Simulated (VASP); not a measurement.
# Lu (P6_3/mmc) in VASP: notebook

Runs on Lu. Level: PBEsol. Tasks: single point.

Program: VASP 6.6.1. These are calculated values, not measurements. Logs are shortened: lines on timing, memory, paths and dates and some standing lists are left out, and cuts for length are marked.

## Step 1: The cell of the first run

Symmetry: P6_3/mmc, No. 194, hexagonal system. The conventional cell has a = 3.187 Å, b = 3.187 Å, c = 5.036 Å, α = 90.00°, β = 90.00°, γ = 120.00°. Within 4.1 Å of Lu (site symmetry -6m2) lie 12 Lu at 3.12 to 3.19 Å.

## Step 2: Single point, PBEsol

File INCAR:

```
PREC = Accurate ; ENCUT = 520
EDIFF = 1E-6 ; ISMEAR = -1
SIGMA = 0.1 ; LREAL = F
LASPH = T ; NELM = 60
ALGO = Normal ; ISIF = 2
LWAVE = F ; LCHARG = F
GGA = PS ; NBANDS = 32
```

File KPOINTS:

```
Automatic mesh
0
Gamma
  8 8 5
```

File POSCAR:

```
Lu
1.0
    3.1868060577      0.0000000000      0.0000000000
   -1.5934030288      2.7598550029      0.0000000000
    0.0000000000      0.0000000000      5.0361014844
Lu
2
Direct
    0.3333333333      0.6666666667      0.2500000000
    0.6666666667      0.3333333333      0.7500000000
```

Potentials or basis: VASP PAW PBE potentials, release 64 (Lu).

Command:

```console
$ cat potpaw_PBE.64/Lu/POTCAR > POTCAR
$ mpirun -np 1 vasp_std > vasp.out
```

OUTCAR:

```text
PREC = Accurate
   ENCUT = 520
   EDIFF = 1E-6
   ISMEAR = -1
   LREAL = F
   LASPH = T
   NELM = 60
   ISIF = 2
   GGA = PS

 ion  position               nearest neighbor table
   1  0.333  0.667  0.250-   2 3.12   2 3.12   2 3.12   2 3.12   2 3.12   2 3.12
   2  0.667  0.333  0.750-   1 3.12   1 3.12   1 3.12   1 3.12   1 3.12   1 3.12

  LATTYP: Found a hexagonal cell.
 ALAT       =     3.1868060577
 C/A-ratio  =     1.5802974493

  Lattice vectors:

 A1 = (   3.1868060577,   0.0000000000,   0.0000000000)
 A2 = (  -1.5934030288,   2.7598550029,   0.0000000000)
 A3 = (   0.0000000000,   0.0000000000,   5.0361014844)

Analysis of symmetry for initial positions (statically):
=====================================================================
 Subroutine PRICEL returns:
 Original cell was already a primitive cell.

 Routine SETGRP: Setting up the symmetry group for a
 hexagonal supercell.

 Subroutine GETGRP returns: Found 24 space group operations
 (whereof 12 operations were pure point group operations)
 out of a pool of 24 trial point group operations.

The static configuration has the point symmetry D_3d.
 The point group associated with its full space group is D_6h.

Analysis of symmetry for dynamics (positions and initial velocities):
=====================================================================
 Subroutine PRICEL returns:
 Original cell was already a primitive cell.

 Routine SETGRP: Setting up the symmetry group for a
 hexagonal supercell.

 Subroutine GETGRP returns: Found 24 space group operations
 (whereof 12 operations were pure point group operations)
 out of a pool of 24 trial point group operations.

The dynamic configuration has the point symmetry D_3d.
 The point group associated with its full space group is D_6h.

 Subroutine INISYM returns: Found 24 space group operations
 (whereof 12 operations are pure point group operations),
 and found     1 'primitive' translations

----------------------------------------------------------------------------------------

                                     Primitive cell

  volume of cell :      44.2931

  direct lattice vectors                    reciprocal lattice vectors
     3.186806058  0.000000000  0.000000000     0.313793805  0.181168938  0.000000000
    -1.593403029  2.759855003  0.000000000     0.000000000  0.362337876  0.000000000
     0.000000000  0.000000000  5.036101484     0.000000000  0.000000000  0.198566292

  length of vectors
     3.186806058  3.186806058  5.036101484     0.362337876  0.362337876  0.198566292

  position of ions in fractional coordinates (direct lattice)
     0.333333333  0.666666667  0.250000000
     0.666666667  0.333333333  0.750000000

  ion indices of the primitive-cell ions
   primitive index   ion index
                 1           1
                 2           2

----------------------------------------------------------------------------------------

 KPOINTS: Automatic mesh

Automatic generation of k-mesh.
 Grid dimensions read from file:
 generate k-points for:    8    8    5

 Generating k-lattice:

  Cartesian coordinates                     Fractional coordinates (reciprocal lattice)
     0.039224226  0.022646117  0.000000000     0.125000000  0.000000000  0.000000000
     0.000000000  0.045292235  0.000000000     0.000000000  0.125000000  0.000000000
     0.000000000  0.000000000  0.039713258     0.000000000  0.000000000  0.200000000

  Length of vectors
     0.045292235  0.045292235  0.039713258

  Shift w.r.t. Gamma in fractional coordinates (k-lattice)
     0.000000000  0.000000000  0.000000000

 Subroutine IBZKPT returns following result:
 ===========================================

 Found     30 irreducible k-points:

 Following reciprocal coordinates:
            Coordinates               Weight
  0.000000  0.000000  0.000000      1.000000
  0.125000  0.000000  0.000000      6.000000
  0.250000  0.000000  0.000000      6.000000
  0.375000  0.000000  0.000000      6.000000
  0.500000  0.000000  0.000000      3.000000
  0.125000  0.125000  0.000000      6.000000
[... 16 lines left out ...]
  0.250000  0.000000  0.400000     12.000000
  0.375000  0.000000  0.400000     12.000000
 [... further k-points ...]
   k-points           NKPTS =     30   k-points in BZ     NKDIM =     30   number of bands    NBANDS=     32
   number of dos      NEDOS =    301   number of ions     NIONS =      2
   total plane-waves  NPLWV =  23040
   dimension x,y,z NGX =    24 NGY =   24 NGZ =   40
   dimension x,y,z NGXF=    48 NGYF=   48 NGZF=   80
   ions per type =               2
   NGX,Y,Z   is equivalent  to a cutoff of  12.52, 12.52, 13.20 a.u.
   NGXF,Y,Z  is equivalent  to a cutoff of  25.04, 25.04, 26.41 a.u.
 SYSTEM =  unknown system
   PREC   = accura    normal or accurate (medium, high low for compatibility)
   ISTART =      0    job   : 0-new  1-cont  2-samecut
   ICHARG =      2    charge: 1-file 2-atom 10-const
   ISPIN  =      1    spin polarized calculation?
   LNONCOLLINEAR =      F non collinear calculations
   LSORBIT =      F    spin-orbit coupling
   LASPH  =      T    aspherical Exc in radial PAW
   ENCUT  =  520.0 eV  38.22 Ry    6.18 a.u.   5.93  5.93  9.36*2*pi/ulx,y,z
   NELM   =     60;   NELMIN=  2; NELMDL= -5     # of ELM steps
   EDIFF  = 0.1E-05   stopping-criterion for ELM
   LREAL  =      F    real-space projection
   EDIFFG = 0.1E-04   stopping-criterion for IOM
   NSW    =      0    number of steps for IOM
   IBRION =     -1    ionic relax: 0-MD 1-quasi-New 2-CG
   NFREE  =      0    steps in history (QN), initial steepest desc. (CG)
   ISIF   =      2    stress and relaxation
   ISYM   =      2    0-nonsym 1-usesym 2-fastsym
   POTIM  = 0.5000    time-step for ionic-motion
   TEBEG  =    0.0;   TEEND  =   0.0 temperature during run
   PSTRESS=    0.0 pullay stress
   NELECT =      50.0000    total number of electrons
   NUPDOWN=      -1.0000    fix difference up-down
   EMIN   =  10.00;   EMAX   =-10.00  energy-range for DOS
   EFERMI =   0.00;   METHOD = LEGACY
   ISMEAR =    -1;   SIGMA  =   0.10  broadening in eV -4-tet -1-fermi 0-gaus
   EFERMI_NEDOS =   21; number of points for ismear=-14 and -15
   IALGO  =     38    algorithm
   IMIX   =      4    mixing-type and parameters
     AMIX     =   0.40;   BMIX     =  1.00
     AMIX_MAG =   1.60;   BMIX_MAG =  1.00
  volume/ion in A,a.u.               =      22.15       149.45
  Fermi-wavevector in a.u.,A,eV,Ry     =   1.704588  3.221204 39.533354  2.905620
  Thomas-Fermi vector in A             =   2.783964
   LORBIT       =      0    0 simple, 1 ext, 2 COOP (PROOUT), +10 PAW based schemes
   GGA     = PS    functional components
   LHFCALC =     F    Hartree Fock is set to
   AEXX    =    0.0000 exact exchange contribution
   IVDW    =     0    specifies the selected vdW correction
   LEPSILON=     F    determine dielectric tensor
   LRPA    =     F    only Hartree local field effects (RPA)
 non-spin polarized calculation
  energy-cutoff  :      520.00
  volume of cell :       44.29
 maximum number of plane-waves:      1208
 NGX is ok and might be reduce to    24
   NGX = 11   NGY = 11   NGZ = 19

 number of electron      50.0000030 magnetization

 Free energy of the ion-electron system (eV)
  ---------------------------------------------------
  ext. energy  EPLUGINS =         0.00000000
  ---------------------------------------------------
  free energy    TOTEN  =        -9.48184201 eV

  energy without entropy =       -9.38703076  energy(sigma->0) =       -9.43443638

 E-fermi :   3.1918     XC(G=0): -12.1997

 val. band max:        3.1917689634   @ k =   0.2500   0.1250   0.0000
 cond. band min:       3.2544709535   @ k =   0.3750   0.1250   0.0000
 fundamental gap:      0.0627019900
 Fermi energy:         3.1918354683

 k-point     1 :       0.0000    0.0000    0.0000
  band No.  band energies     occupation
      1     -52.4759      2.00000
      2     -52.3596      2.00000
      3     -23.8567      2.00000
      4     -22.8124      2.00000
      5     -22.8124      2.00000
      6     -22.6300      2.00000
[... 24 lines left out ...]
     31       7.3721      0.00000
     32       7.3721      0.00000

 k-point     2 :       0.1250    0.0000    0.0000
  band No.  band energies     occupation
      1     -52.4634      2.00000
      2     -52.3549      2.00000
      3     -23.7980      2.00000
      4     -22.9401      2.00000
      5     -22.8541      2.00000
      6     -22.7639      2.00000
[... 24 lines left out ...]
     31       6.8857      0.00000
     32       7.0610      0.00000

 k-point     3 :       0.2500    0.0000    0.0000
  band No.  band energies     occupation
      1     -52.4317      2.00000
      2     -52.3450      2.00000
      3     -23.6394      2.00000
      4     -23.2468      2.00000
      5     -23.0642      2.00000
      6     -22.9482      2.00000
[... 24 lines left out ...]
     31       7.8826      0.00000
     32       8.4015      0.00000

 k-point     4 :       0.3750    0.0000    0.0000
  band No.  band energies     occupation
      1     -52.3959      2.00000
      2     -52.3390      2.00000
      3     -23.5481      2.00000
      4     -23.4346      2.00000
      5     -23.3390      2.00000
      6     -23.0364      2.00000
[... 24 lines left out ...]
     31       9.6615      0.00000
     32      10.2474      0.00000

 k-point     5 :       0.5000    0.0000    0.0000
  band No.  band energies     occupation
      1     -52.3779      2.00000
      2     -52.3397      2.00000
      3     -23.6705      2.00000
      4     -23.4472      2.00000
      5     -23.3128      2.00000
      6     -23.0717      2.00000
[... 584 lines left out ...]
     31       9.2571      0.00000
     32       9.2571      0.00000

 k-point    22 :       0.1250    0.0000    0.4000
  band No.  band energies     occupation
      1     -52.4261      2.00000
      2     -52.3926      2.00000
      3     -23.4454      2.00000
      4     -23.1165      2.00000
      5     -22.8413      2.00000
      6     -22.7830      2.00000
[... 24 lines left out ...]
     31       9.0719      0.00000
     32       9.1697      0.00000

 k-point    23 :       0.2500    0.0000    0.4000
  band No.  band energies     occupation
      1     -52.4019      2.00000
      2     -52.3751      2.00000
      3     -23.5124      2.00000
      4     -23.3442      2.00000
      5     -22.9818      2.00000
      6     -22.8603      2.00000
[... 24 lines left out ...]
     31       9.1571      0.00000
     32       9.2337      0.00000

 k-point    24 :       0.3750    0.0000    0.4000
  band No.  band energies     occupation
      1     -52.3763      2.00000
      2     -52.3587      2.00000
      3     -23.6862      2.00000
      4     -23.5973      2.00000
      5     -22.9956      2.00000
      6     -22.9350      2.00000
[... 24 lines left out ...]
     31       9.8766      0.00000
     32      10.3532      0.00000

 [... further k-points ...]

------------------------ aborting loop because EDIFF is reached ----------------------------------------

  FORCE on cell =-STRESS in cart. coord.  units (eV):
  Direction    XX          YY          ZZ          XY          YZ          ZX
  --------------------------------------------------------------------------------------
  -------------------------------------------------------------------------------------
  Total        4.2371771      4.2371771      4.2506182      0.0000000      0.0000000      0.0000000
  in kB      153.2677638    153.2677638    153.7539605      0.0000000      0.0000000      0.0000000
  external PRESSURE =     153.4298294 kB  Pullay stress =       0.0000000 kB

 VOLUME and BASIS-vectors are now :
 -----------------------------------------------------------------------------
  energy-cutoff  :      520.00
  volume of cell :       44.29
      direct lattice vectors                 reciprocal lattice vectors
     3.186806058  0.000000000  0.000000000     0.313793805  0.181168938  0.000000000
    -1.593403029  2.759855003  0.000000000     0.000000000  0.362337876  0.000000000
     0.000000000  0.000000000  5.036101484     0.000000000  0.000000000  0.198566292

 POSITION                                       TOTAL-FORCE (eV/Angst)
 -----------------------------------------------------------------------------------
     -0.00000      1.83990      1.25903        -0.000000      0.000000      0.000000
      1.59340      0.91995      3.77708         0.000000      0.000000      0.000000
 -----------------------------------------------------------------------------------
    total drift:                                0.000000     -0.000000      0.000000

  FREE ENERGIE OF THE ION-ELECTRON SYSTEM (eV)
  ---------------------------------------------------
  free  energy   TOTEN  =        -9.4818420062 eV

  energy  without entropy=       -9.3870307611  energy(sigma->0) =       -9.43443638
```

Wall time 80 s (1 thread of AMD EPYC 7R13, shared host); peak memory 0.16 GiB.

Results:

* Free energy: -9.4818 eV
* Pressure: 15.3 GPa
* Band gap on the k mesh: zero (bands 25 and 26 overlap by 2.27 eV)

Levels at points of the mesh, in eV from the Fermi level:
| k point | band 23 | band 24 | band 25 | band 26 | band 27 | band 28 |
| --- | --- | --- | --- | --- | --- | --- |
| (0.00, 0.00, 0.00) | -4.39 | -2.96 | 1.77 | 2.40 | 2.40 | 2.83 |
| (0.50, 0.00, 0.00) | -2.47 | -2.01 | -1.40 | 0.28 | 2.01 | 2.12 |

Caveat: the cell stands under pressure; the PAW data sets were made with another functional, which shifts forces and pressure a little; spin-orbit coupling is left out, which moves the levels of the heavy elements.

## Step 3: Single point, PBEsol

This run uses another cell than the first one, of 27.59 Å³/atom.

File INCAR:

```
PREC     = Accurate       # precision mode
ENCUT    = 520            # plane-wave cutoff, eV
EDIFF    = 1E-6           # SCF threshold, eV
ISMEAR   = -1             # smearing method
SIGMA    = 0.1            # smearing width, eV
LREAL    = F              # projectors in reciprocal space
LASPH    = T              # aspherical terms in the spheres
NELM     = 80             # most SCF steps
ALGO     = Normal         # electronic algorithm
ISIF     = 2              # what is computed and relaxed
LWAVE    = F              # write WAVECAR
LCHARG   = F              # write CHGCAR
GGA      = PS             # functional
NBANDS   = 32             # bands
```

KPOINTS is that of step 2.

File POSCAR:

```
Lu
1.0
    3.4436392152      0.0000000000      0.0000000000
   -1.7218196076      2.9822790418      0.0000000000
    0.0000000000      0.0000000000      5.3723980395
Lu
2
Direct
    0.3333333333      0.6666666667      0.2500000000
    0.6666666667      0.3333333333      0.7500000000
```

Potentials or basis: VASP PAW PBE potentials, release 64 (Lu).

Command:

```console
$ cat potpaw_PBE.64/Lu/POTCAR > POTCAR
$ mpirun -np 1 vasp_std > vasp.out
```

It took 99 s on 1 thread of AMD EPYC 7R13, shared host; peak memory 0.17 GiB.

Results (log left out):

```
Free energy            : -9.9492 eV
Pressure               : 0.1 GPa
Band gap on the k mesh : zero (bands 25 and 26 overlap by 1.59 eV)
```

Levels at points of the mesh, in eV from the Fermi level:
```tsv
k point	band 21	band 22	band 23	band 24	band 25	band 26	band 27	band 28	band 29	band 30
(0.00, 0.00, 0.00)	-4.74	-4.72	-4.71	-2.49	0.88	2.22	2.22	2.68	3.01	3.01
(0.50, 0.00, 0.00)	-4.74	-4.72	-2.38	-1.47	-0.92	-0.29	1.71	1.86	2.52	6.45
```

Caveat: the PAW data sets were made with another functional, which shifts forces and pressure a little; spin-orbit coupling is left out, which moves the levels of the heavy elements.

The gap in the log of VASP goes by the Fermi energy; the results here count the filled bands.